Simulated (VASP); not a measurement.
# Sn3TeS2 (P4/mmm) in VASP: single point with PBE

Aim: the single point of Sn3TeS2 with PBE.

Program: VASP 6.6.1. These are calculated values, not measurements. Logs are shortened: lines on timing, memory, paths and dates and some standing lists are left out, and cuts for length are marked.

## (1) The cell of the first run

It takes space group P4/mmm (No. 123, tetragonal). The conventional cell has a = 3.485 Å, b = 3.485 Å, c = 12.430 Å, α = 90.00°, β = 90.00°, γ = 90.00°. Sn (site symmetry 4mm) has 4 S at 2.84 Å and 5 Sn at 3.27 to 3.49 Å and 4 Te at 3.84 Å within 3.9 Å. Within 4.1 Å of Sn (site symmetry 4/mmm) lie 8 S at 3.08 Å and 6 Sn at 3.27 to 3.49 Å. Te (site symmetry 4/mmm) has 4 Te at 3.49 Å and 8 Sn at 3.84 Å and 2 S at 4.36 Å within 4.6 Å. Within 3.8 Å of S (site symmetry 4mm) lie 8 Sn at 2.84 to 3.08 Å and 5 S at 3.49 to 3.71 Å.

The cell was generated, and may not be a known phase.

## (2) Single point, PBE

File INCAR:

```
PREC = Accurate
ENCUT = 500
EDIFF = 1E-6
ISMEAR = 0
SIGMA = 0.15
LREAL = False
LASPH = True
NELM = 120
ALGO = Normal
ISIF = 2
LWAVE = False
LCHARG = True
GGA = PE
LELF = True
LVHAR = True
NBANDS = 39
GGA_COMPAT = False
```

File KPOINTS:

```
Automatic mesh
0
Gamma
  3 3 1
```

File POSCAR:

```
Sn3TeS2
1.0
    3.4850312325      0.0000000000      0.0000000000
    0.0000000000      3.4850312325      0.0000000000
    0.0000000000      0.0000000000     12.4295046668
Sn Te S
3 1 2
Direct
    0.0000000000      0.0000000000      0.7626928707
    0.0000000000      0.0000000000      0.2373071293
    0.0000000000      0.0000000000      0.5000000000
    0.5000000000      0.5000000000      0.0000000000
    0.5000000000      0.5000000000      0.3509358267
    0.5000000000      0.5000000000      0.6490641733
```

Potentials or basis: VASP PAW PBE potentials, release 64 (Sn_d, Te, S).

Run with:

```sh
cat potpaw_PBE.64/Sn_d/POTCAR potpaw_PBE.64/Te/POTCAR potpaw_PBE.64/S/POTCAR > POTCAR
mpirun -np 1 vasp_std > vasp.out
```

OUTCAR:

```text
PREC = Accurate
   ENCUT = 500
   EDIFF = 1E-6
   ISMEAR = 0
   LREAL = False
   LASPH = True
   NELM = 120
   ISIF = 2
   GGA = PE

 ion  position               nearest neighbor table
   1  0.000  0.000  0.763-   6 2.84   6 2.84   6 2.84   6 2.84   3 3.27
   2  0.000  0.000  0.237-   5 2.84   5 2.84   5 2.84   5 2.84   3 3.27
   3  0.000  0.000  0.500-   5 3.08   6 3.08   5 3.08   6 3.08   5 3.08   6 3.08   5 3.08   6 3.08
                             1 3.27   2 3.27
   4  0.500  0.500  0.000-
   5  0.500  0.500  0.351-   2 2.84   2 2.84   2 2.84   2 2.84   3 3.08   3 3.08   3 3.08   3 3.08

   6  0.500  0.500  0.649-   1 2.84   1 2.84   1 2.84   1 2.84   3 3.08   3 3.08   3 3.08   3 3.08

  LATTYP: Found a simple tetragonal cell.
 ALAT       =     3.4850312325
 C/A-ratio  =     3.5665403945

  Lattice vectors:

 A1 = (   3.4850312325,   0.0000000000,   0.0000000000)
 A2 = (   0.0000000000,   3.4850312325,   0.0000000000)
 A3 = (   0.0000000000,   0.0000000000,  12.4295046668)

Analysis of symmetry for initial positions (statically):
=====================================================================
 Subroutine PRICEL returns:
 Original cell was already a primitive cell.

 Routine SETGRP: Setting up the symmetry group for a
 simple tetragonal supercell.

 Subroutine GETGRP returns: Found 16 space group operations
 (whereof 16 operations were pure point group operations)
 out of a pool of 16 trial point group operations.

The static configuration has the point symmetry D_4h.

Analysis of symmetry for dynamics (positions and initial velocities):
=====================================================================
 Subroutine PRICEL returns:
 Original cell was already a primitive cell.

 Routine SETGRP: Setting up the symmetry group for a
 simple tetragonal supercell.

 Subroutine GETGRP returns: Found 16 space group operations
 (whereof 16 operations were pure point group operations)
 out of a pool of 16 trial point group operations.

The dynamic configuration has the point symmetry D_4h.

 Subroutine INISYM returns: Found 16 space group operations
 (whereof 16 operations are pure point group operations),
 and found     1 'primitive' translations

----------------------------------------------------------------------------------------

                                     Primitive cell

[... 77 lines left out ...]
   LREAL  =      F    real-space projection
   EDIFFG = 0.1E-04   stopping-criterion for IOM
   NSW    =      0    number of steps for IOM
   IBRION =     -1    ionic relax: 0-MD 1-quasi-New 2-CG
   NFREE  =      0    steps in history (QN), initial steepest desc. (CG)
   ISIF   =      2    stress and relaxation
   ISYM   =      2    0-nonsym 1-usesym 2-fastsym
   POTIM  = 0.5000    time-step for ionic-motion
   TEBEG  =    0.0;   TEEND  =   0.0 temperature during run
   PSTRESS=    0.0 pullay stress
   NELECT =      60.0000    total number of electrons
   NUPDOWN=      -1.0000    fix difference up-down
   EMIN   =  10.00;   EMAX   =-10.00  energy-range for DOS
   EFERMI =   0.00;   METHOD = LEGACY
   ISMEAR =     0;   SIGMA  =   0.15  broadening in eV -4-tet -1-fermi 0-gaus
   EFERMI_NEDOS =   21; number of points for ismear=-14 and -15
   IALGO  =     38    algorithm
   IMIX   =      4    mixing-type and parameters
     AMIX     =   0.40;   BMIX     =  1.00
     AMIX_MAG =   1.60;   BMIX_MAG =  1.00
  volume/ion in A,a.u.               =      25.16       169.79
  Fermi-wavevector in a.u.,A,eV,Ry     =   1.203657  2.274582 19.711997  1.448791
  Thomas-Fermi vector in A             =   2.339405
   LORBIT       =      0    0 simple, 1 ext, 2 COOP (PROOUT), +10 PAW based schemes
   GGA     = PE    functional components
   LHFCALC =     F    Hartree Fock is set to
   AEXX    =    0.0000 exact exchange contribution
   IVDW    =     0    specifies the selected vdW correction
   LEPSILON=     F    determine dielectric tensor
   LRPA    =     F    only Hartree local field effects (RPA)
 non-spin polarized calculation
 Gauss-broadening in eV      SIGMA  =   0.15
  energy-cutoff  :      500.00
  volume of cell :      150.96
 maximum number of plane-waves:      3845
 NGX is ok and might be reduce to    28

 number of electron      59.9999997 magnetization

 Free energy of the ion-electron system (eV)
  ---------------------------------------------------
  ext. energy  EPLUGINS =         0.00000000
  ---------------------------------------------------
  free energy    TOTEN  =       -23.77629716 eV

  energy without entropy =      -23.73779483  energy(sigma->0) =      -23.75704600

 E-fermi :   7.2456     XC(G=0): -10.0675

 val. band max:        7.2447503792   @ k =   0.3333   0.3333   0.0000
 cond. band min:       7.6822204183   @ k =   0.3333   0.3333   0.0000
 fundamental gap:      0.4374700391
 Fermi energy:         7.2455637621

 k-point     1 :       0.0000    0.0000    0.0000
  band No.  band energies     occupation
      1     -14.5025      2.00000
      2     -14.5022      2.00000
      3     -14.5021      2.00000
      4     -14.4802      2.00000
      5     -14.4231      2.00000
      6     -14.4231      2.00000
[... 115 lines left out ...]
     38      10.7381      0.00000
     39      11.1669      0.00000

------------------------ aborting loop because EDIFF is reached ----------------------------------------

  FORCE on cell =-STRESS in cart. coord.  units (eV):
  Direction    XX          YY          ZZ          XY          YZ          ZX
  --------------------------------------------------------------------------------------
  -------------------------------------------------------------------------------------
  Total        0.2386989      0.2386989     -0.6085453      0.0000000      0.0000000     -0.0000000
  in kB        2.5333418      2.5333418     -6.4585689      0.0000000      0.0000000     -0.0000000
  external PRESSURE =      -0.4639618 kB  Pullay stress =       0.0000000 kB

 VOLUME and BASIS-vectors are now :
 -----------------------------------------------------------------------------
  energy-cutoff  :      500.00
  volume of cell :      150.96
      direct lattice vectors                 reciprocal lattice vectors
     3.485031232  0.000000000  0.000000000     0.286941474  0.000000000  0.000000000
     0.000000000  3.485031232  0.000000000     0.000000000  0.286941474  0.000000000
     0.000000000  0.000000000 12.429504667     0.000000000  0.000000000  0.080453729

 POSITION                                       TOTAL-FORCE (eV/Angst)
 -----------------------------------------------------------------------------------
      0.00000      0.00000      9.47989         0.000000     -0.000000     -0.029712
      0.00000      0.00000      2.94961         0.000000     -0.000000      0.029712
      0.00000      0.00000      6.21475        -0.000000      0.000000      0.000000
      1.74252      1.74252      0.00000        -0.000000      0.000000      0.000000
      1.74252      1.74252      4.36196        -0.000000     -0.000000     -0.019950
      1.74252      1.74252      8.06755         0.000000      0.000000      0.019950
 -----------------------------------------------------------------------------------
    total drift:                               -0.000000      0.000000      0.000000

  FREE ENERGIE OF THE ION-ELECTRON SYSTEM (eV)
  ---------------------------------------------------
  free  energy   TOTEN  =       -23.7762971650 eV

  energy  without entropy=      -23.7377948331  energy(sigma->0) =      -23.75704600
```

It took 32 s on 1 thread of Intel Xeon 8481C, shared host; peak memory 0.25 GiB.

Results:

```
Free energy            : -23.7763 eV
Pressure               : 0.0 GPa
Largest force          : 0.030 eV/Å
Band gap on the k mesh : zero (bands 30 and 31 overlap by 1.49 eV)
```

Forces on the atoms (eV/Å):
```
Sn   0.000  0.000 -0.030
Sn   0.000  0.000  0.030
Sn   0.000  0.000  0.000
Te   0.000  0.000  0.000
S    0.000  0.000 -0.020
S    0.000  0.000  0.020
```

Stress tensor (GPa, compression positive):
```
 0.25  0.00  0.00
 0.00  0.25  0.00
 0.00  0.00 -0.65
```

Levels at points of the mesh, in eV from the Fermi level:
| k point | band 25 | band 26 | band 27 | band 28 | band 29 | band 30 | band 31 | band 32 | band 33 | band 34 |
| --- | --- | --- | --- | --- | --- | --- | --- | --- | --- | --- |
| (0.00, 0.00, 0.00) | -2.27 | -2.27 | -2.03 | -0.96 | 0.55 | 0.55 | 1.18 | 1.42 | 3.78 | 3.78 |

Caveat: the k points lie up to 0.60 Å⁻¹ apart, too coarse for converged energies and pressures of a metal; spin-orbit coupling is left out, which moves the levels of the heavy elements.

The gap in the log of VASP goes by the Fermi energy; the results here count the filled bands.